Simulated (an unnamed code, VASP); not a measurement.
**One calculation of Al2Cu, two programs**

The input INCAR:

```
SYSTEM = Al2Cu
PREC = Accurate ; ENCUT = 520
EDIFF = 1E-7 ; ISMEAR = 0
SIGMA = 0.15 ; LREAL = .False.
LASPH = .True. ; NELM = 80
ALGO = Fast ; ISIF = 2
LWAVE = .False. ; LCHARG = .True.
GGA = PE ; LELF = .True.
LVHAR = .True. ; NBANDS = 26
```

The input KPOINTS:

```
regular mesh
0
Gamma
  10 10 10
  0 0 0
```

The input POSCAR:

```
Al2Cu
1.0
   -3.1774500000      3.1774500000      2.3436500000
    3.1774500000     -3.1774500000      2.3436500000
    3.1774500000      3.1774500000     -2.3436500000
Al Cu
4 2
Direct
    0.1587211657      0.6587211657      0.8174423314
    0.6587211657      0.8412788343      0.5000000000
    0.8412788343      0.3412788343      0.1825576686
    0.3412788343      0.1587211657      0.5000000000
    0.7500000000      0.7500000000      0.0000000000
    0.2500000000      0.2500000000      0.0000000000
```

Input for the unnamed code:

```yaml
crystal:
  lattice:
    - [-3.17745, 3.17745, 2.34365]
    - [3.17745, -3.17745, 2.34365]
    - [3.17745, 3.17745, -2.34365]
  atoms:
    - { symbol: Al, position: [0.1587211657, 0.6587211657, 0.8174423314] }
    - { symbol: Al, position: [0.6587211657, 0.8412788343, 0.5] }
    - { symbol: Al, position: [0.8412788343, 0.3412788343, 0.1825576686] }
    - { symbol: Al, position: [0.3412788343, 0.1587211657, 0.5] }
    - { symbol: Cu, position: [0.75, 0.75, 0.0] }
    - { symbol: Cu, position: [0.25, 0.25, 0.0] }
basis:
  ecutwfc: 520.0
kpoints:
  mp_grid: { grid: [10, 10, 10] }
hamiltonian:
  xc: pbe
  pseudopotentials: { kind: paw, paw: { folder: soft_1 } }
scf:
  occupations: { method: gaussian, width: 0.15 }
output:
  forces: true
  stress: true
  eigenvalues: true
```

Alike in both runs: task single point; functional PBE; k mesh 10 × 10 × 10; occupations gaussian, width 0.15 eV; no spin polarisation.

|  | VASP | unnamed code |
| --- | --- | --- |
| version | VASP 6.6.1 | unnamed code |
| potentials or method | VASP PAW PBE potentials, release 64 (Al, Cu) | scalar-relativistic, plane waves, PAW |
| plane-wave cutoff (eV) | 520 | 520 |
| valence electrons in the cell | 34 | 50 |

The unnamed code gave:

- gap on the k mesh at the Fermi level (eV): none
- pressure (GPa): -4.4
- traceless stress, the component that is largest in VASP (GPa): 7.87
- rms of the force components (eV/Å): 0.068

Task: Estimate VASP's values.

Result: gap on the k mesh at the Fermi level (eV): none; pressure (GPa): -4.2; traceless stress, the component that is largest in VASP (GPa): 7.85; rms of the force components (eV/Å): 0.071.

Atom by atom the forces differ by 0.002 eV/Å (rms over components). A gap of «none» marks a metal or a gap that the smearing closes. VASP's potentials hold 34 valence electrons a cell and the unnamed code's 50, so a difference there can come from the potentials and not from the codes.

Cost of the runs:

- unnamed code: 3.9 s of wall time on 4 threads of an Intel Xeon 6975P-C (Granite Rapids), started by `dft run input.yaml --threads 4 --pin off --max-ram 8192MiB --backend cpu --events-out ev --progress --plain --runs-dir out`.

Each run was timed once on a host shared with other jobs, which can slow it. A run may also have computed things that aren't shown. The unnamed code was a development build. These times show the scale of the cost.
